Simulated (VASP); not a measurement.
A run of VASP 6.6.1 is set up as follows.

File INCAR:

```
ALGO = Normal ; EDIFF = 1E-6
ENCUT = 520 ; GGA = PE
ISIF = 2 ; ISMEAR = -1
ISPIN = 2 ; LASPH = T
LCHARG = F ; LMAXMIX = 4
LORBIT = 11 ; LREAL = F
LWAVE = F ; MAGMOM = 1 1 1 1
NBANDS = 38 ; NELM = 150
PREC = Accurate ; SIGMA = 0.05
```

KPOINTS

```
k-points
0
Gamma
  15 15 4
```

The input POSCAR:

```
V
1.0
    2.6641552763      0.0000000000      0.0000000000
   -1.3320776381      2.3072261489      0.0000000000
    0.0000000000      0.0000000000      9.3714164336
V
4
Direct
    0.0000000000      0.0000000000      0.0000000000
    0.0000000000      0.0000000000      0.5000000000
    0.3333333333      0.6666666667      0.2500000000
    0.6666666667      0.3333333333      0.7500000000
```

Potentials or basis: VASP PAW PBE potentials, release 64 (V_sv).

The run is started by

```bash
$ cat potpaw_PBE.64/V_sv/POTCAR > POTCAR
$ mpirun -np 1 vasp_std > vasp.out
```

What does it give for the net moment?

0.00 μB per cell.

What does it give for the pressure?

-6.1 GPa.

Stress tensor (GPa, compression positive):
```
-5.87  0.00  0.00
 0.00 -5.87  0.00
 0.00  0.00 -6.56
```

Caveat: the cell stands under tension; the moments typed at the start vanished in this run.

Cost: the PBE single point behind this (4 atoms in its input) needed 4.7 min of wall time on one MPI rank of Intel Xeon 6975P-C (Granite Rapids). The host was shared with other jobs.
